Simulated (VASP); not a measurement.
# ScNb (P-6m2) in VASP: elastic constants with BLYP

Aim: the elastic constants of ScNb with BLYP.

All numbers are computed with VASP 6.6.1; they aren't measurements. Logs are shortened: lines on timing, memory, paths and dates and some standing lists are left out, and cuts for length are marked.

## (1) The cell of the first run

The structure is hexagonal, space group P-6m2 (No. 187). Conventional cell: a = 3.066 Å, b = 3.066 Å, c = 5.072 Å, α = 90.00°, β = 90.00°, γ = 120.00°. Within 4.0 Å of Nb (site symmetry -6m2) lie 6 Nb at 3.07 Å and 6 Sc at 3.09 Å. Within 4.0 Å of Sc (site symmetry -6m2) lie 6 Sc at 3.07 Å and 6 Nb at 3.09 Å.

## (2) Elastic constants, BLYP

Input file INCAR:

```
PREC     = Accurate       # precision mode
ENCUT    = 600            # plane-wave cutoff, eV
EDIFF    = 1E-8           # SCF threshold, eV
ISMEAR   = 1              # smearing method
SIGMA    = 0.1            # smearing width, eV
LREAL    = False          # projectors in reciprocal space
LASPH    = True           # aspherical terms in the spheres
NELM     = 60             # most SCF steps
ALGO     = Normal         # electronic algorithm
ISIF     = 3              # what is computed and relaxed
LWAVE    = False          # write WAVECAR
LCHARG   = False          # write CHGCAR
GGA      = B5             # functional
ALDAX    = 1.0          
AGGAX    = 1.0          
AGGAC    = 1.0          
ALDAC    = 0.0          
NBANDS   = 19             # bands
IBRION   = 6              # ionic algorithm
NFREE    = 2            
POTIM    = 0.015          # step
NSW      = 1              # ionic steps
```

Input file KPOINTS:

```
Automatic mesh
0
Gamma
  7 7 4
```

Input file POSCAR:

```
ScNb
1.0
    3.0656443612      0.0000000000      0.0000000000
   -1.5328221806      2.6549258957      0.0000000000
    0.0000000000      0.0000000000      5.0721940000
Nb Sc
1 1
Direct
    0.3333333333      0.6666666667      0.5000000000
    0.0000000000      0.0000000000      0.0000000000
```

Potentials or basis: VASP PAW PBE potentials, release 64 (Nb_sv, Sc_sv).

On the command line:

```console
$ cat potpaw_PBE.64/Nb_sv/POTCAR potpaw_PBE.64/Sc_sv/POTCAR > POTCAR
$ mpirun -np 1 vasp_std > vasp.out
```

OUTCAR:

```text
PREC = Accurate
   ENCUT = 600
   EDIFF = 1E-8
   ISMEAR = 1
   LREAL = False
   LASPH = True
   NELM = 60
   ISIF = 3
   GGA = B5
   IBRION = 6
   NFREE = 2
   POTIM = 0.015
   NSW = 1

 ion  position               nearest neighbor table
   1  0.333  0.667  0.500-   2 3.09   2 3.09   2 3.09   2 3.09   2 3.09   2 3.09
   2  0.000  0.000  0.000-   1 3.09   1 3.09   1 3.09   1 3.09   1 3.09   1 3.09

  LATTYP: Found a hexagonal cell.
 ALAT       =     3.0656443612
 C/A-ratio  =     1.6545278585

  Lattice vectors:

 A1 = (   3.0656443612,   0.0000000000,   0.0000000000)
 A2 = (  -1.5328221806,   2.6549258957,   0.0000000000)
 A3 = (   0.0000000000,   0.0000000000,   5.0721940000)

Analysis of symmetry for initial positions (statically):
=====================================================================
 Subroutine PRICEL returns:
 Original cell was already a primitive cell.

 Routine SETGRP: Setting up the symmetry group for a
 hexagonal supercell.

 Subroutine GETGRP returns: Found 12 space group operations
 (whereof 12 operations were pure point group operations)
 out of a pool of 24 trial point group operations.

The static configuration has the point symmetry D_3h.

Analysis of symmetry for dynamics (positions and initial velocities):
=====================================================================
 Subroutine PRICEL returns:
 Original cell was already a primitive cell.

 Routine SETGRP: Setting up the symmetry group for a
 hexagonal supercell.

 Subroutine GETGRP returns: Found 12 space group operations
 (whereof 12 operations were pure point group operations)
 out of a pool of 24 trial point group operations.

The dynamic configuration has the point symmetry D_3h.

 Subroutine INISYM returns: Found 12 space group operations
[... 336 lines left out ...]

 E-fermi :   7.6696     XC(G=0): -10.6596

 val. band max:        7.6592006450   @ k =   0.2857   0.1429   0.5000
 cond. band min:       7.6738810379   @ k =   0.0000   0.0000   0.2500
 fundamental gap:      0.0146803930
 Fermi energy:         7.6696394022

 k-point     1 :       0.0000    0.0000    0.0000
  band No.  band energies     occupation
      1     -46.8747      2.00000
      2     -41.2352      2.00000
      3     -23.1333      2.00000
      4     -22.6271      2.00000
      5     -22.6271      2.00000
      6     -19.9826      2.00000
[... 505 lines left out ...]
      6     -20.1754      2.00000
[... 11 lines left out ...]
     18      11.9254      0.00000
     19      14.1945      0.00000

 [... further k-points ...]
[... 5 lines left out ...]
  --------------------------------------------------------------------------------------
  -------------------------------------------------------------------------------------
  Total        0.7856848      0.7856848      0.4960876     -0.0000000     -0.0000000      0.0000000
  in kB       30.4922111     30.4922111     19.2530220     -0.0000000     -0.0000000      0.0000000
  external PRESSURE =      26.7458147 kB  Pullay stress =       0.0000000 kB
[... 17 lines left out ...]
  FREE ENERGIE OF THE ION-ELECTRON SYSTEM (eV)
  ---------------------------------------------------
  free  energy   TOTEN  =       -13.8586726719 eV

  energy  without entropy=      -13.8565854351  energy(sigma->0) =      -13.85797693

 INTERNAL STRAIN TENSORS FROM STRAINED CELLS
 ============================================

 INTERNAL STRAIN TENSOR FOR ION    1 for displacements in x,y,z  (eV/Angst):
          X           Y           Z          XY          YZ          ZX
  --------------------------------------------------------------------------------
  x     0.00000    -0.00000     0.00000     2.32896     0.00000     0.00000
  y     2.30557    -2.30851    -0.00000     0.00014     0.00005     0.00056
  z     0.00000     0.00000     0.00000     0.00000     0.00561     0.00000

 INTERNAL STRAIN TENSORS FROM DISPLACED ATOMS
 ============================================

 INTERNAL STRAIN TENSOR FOR ION    1 for displacements in x,y,z  (eV/Angst):
          X           Y           Z          XY          YZ          ZX
  --------------------------------------------------------------------------------
  x     0.00000     0.00000     0.00000     2.40434     0.00000     0.00000
  y     2.40434    -2.40434     0.00000     0.00000     0.00000     0.00000
  z     0.00000     0.00000     0.00000     0.00000     0.00000     0.00000

 INTERNAL STRAIN TENSOR FOR ION    2 for displacements in x,y,z  (eV/Angst):
          X           Y           Z          XY          YZ          ZX
  --------------------------------------------------------------------------------
  x     0.00000     0.00000     0.00000    -2.40467     0.00000     0.00000
  y    -2.40467     2.40467     0.00000    -0.00000     0.00000     0.00000
  z     0.00000     0.00000     0.00000    -0.00000     0.00000     0.00000

 Eigenvectors and eigenvalues of the dynamical matrix
 ----------------------------------------------------

   1 f  =    5.128458 THz    32.223049 2PiTHz  171.066930 cm-1    21.209587 meV
             X         Y         Z           dx          dy          dz
     -0.000000  1.769951  2.536097     0.000000    0.000000   -0.570920
      0.000000  0.000000  0.000000    -0.000000    0.000000    0.821006
[... 21 lines left out ...]
   6 f/i=    0.011643 THz     0.073158 2PiTHz    0.388383 cm-1     0.048153 meV
             X         Y         Z           dx          dy          dz
     -0.000000  1.769951  2.536097     0.817327   -0.012328    0.000000
      0.000000  0.000000  0.000000     0.575976   -0.008687    0.000000

--------------------------------------------------------------------------------------------------------

 ELASTIC MODULI CONTR FROM IONIC RELAXATION (kBar)
 Direction    XX          YY          ZZ          XY          YZ          ZX
 --------------------------------------------------------------------------------
 XX        -495.8724    495.8724      0.0000     -0.0000      0.0000      0.0000
 YY         495.8724   -495.8724      0.0000      0.0000      0.0000      0.0000
 ZZ           0.0000      0.0000      0.0000      0.0000      0.0000      0.0000
 XY          -0.0000      0.0000      0.0000   -495.8724      0.0000      0.0000
 YZ           0.0000      0.0000      0.0000      0.0000      0.0000      0.0000
 ZX           0.0000      0.0000      0.0000      0.0000      0.0000      0.0000
 --------------------------------------------------------------------------------

 TOTAL ELASTIC MODULI (kBar)
 Direction    XX          YY          ZZ          XY          YZ          ZX
 --------------------------------------------------------------------------------
 XX         554.0525   1766.3108    720.0661     -0.0000     -0.0000     -0.0000
 YY        1766.3108    554.0525    720.0661      0.0000      0.0000      0.0000
 ZZ         720.0661    720.0661   1561.5767      0.0000     -0.0000      0.0000
 XY          -0.0000      0.0000      0.0000   -606.1291      0.0000      0.0000
 YZ          -0.0000     -0.0000      0.0000      0.0000    305.8109      0.0000
 ZX           0.0000      0.0000      0.0000     -0.0000      0.0000    305.8104
 --------------------------------------------------------------------------------
```

stdout:

```text
POSCAR found type information on POSCAR NbSc
 POSCAR found :  2 types and       2 ions
 scaLAPACK will be used
 -----------------------------------------------------------------------------
|                                                                             |
|                                                                             |
|     You enforced a specific xc type in the INCAR file but a different       |
|     I HOPE YOU KNOW WHAT YOU ARE DOING!                                     |
|                                                                             |
[... 41 lines left out ...]
 Finite differences progress:
 bond charge predicted
 Finite differences progress:
 bond charge predicted
 Finite differences progress:
 bond charge predicted
 Finite differences progress:
 bond charge predicted
 Finite differences progress:
 bond charge predicted
 Finite differences progress:
```

Run time: 12 min. Hardware: 1 thread of Intel Xeon Platinum 8259CL at 2.50GHz (Skylake/Cascade Lake), shared host; peak memory 0.29 GiB.

Results:

| Property | Result |
| --- | --- |
| Voigt bulk modulus | 104 GPa |
| Highest phonon frequency at Γ | 171 cm⁻¹ |

Phonon frequencies in cm⁻¹ (negative: imaginary):
| q point | frequencies |
| --- | --- |
| (0.000, 0.000, 0.000) | 0 0 0 64 64 171 |

Elastic tensor in Voigt notation (GPa, in the Cartesian axes of the cell as first typed):
```
 58 180  74   0   0   0
180  58  74   0   0   0
 74  74 158   0   0   0
  0   0   0  31   0   0
  0   0   0   0  31   0
  0   0   0   0   0 -61
```

Clamped-ion elastic tensor (GPa):
```
108 130  74   0   0   0
130 108  74   0   0   0
 74  74 158   0   0   0
  0   0   0  31   0   0
  0   0   0   0  31   0
  0   0   0   0   0 -11
```

Note on the elastic constants: the pressures along x, y and z are 3.0, 3.0 and 1.9 GPa, from OUTCAR's first "in kB" line. That line isn't among those quoted here. With IBRION = 6, VASP's tables follow a convention in which the nine constants of the upper-left block (C11, C12, …, C33) lack the cell's pressure, while stability, moduli and sound speeds follow from the slopes of stress against strain, which include it. So each of those nine had the mean of the pressures along its two axes added, and the others, such as C44, are unchanged. For a stress that isn't hydrostatic this is approximate, and the constants may still be off by about 1.1 GPa. That makes C11 58 GPa in place of 55, and the Voigt bulk modulus 104 GPa in place of 101. The table in the OUTCAR excerpt is as VASP printed it.

Caveat: the cell is under stress, which shifts elastic constants; the elastic tensor has a negative eigenvalue, so either the cell is unstable as it stands or the mesh is too thin; the PAW data sets were made with another functional, which shifts forces and pressure a little.
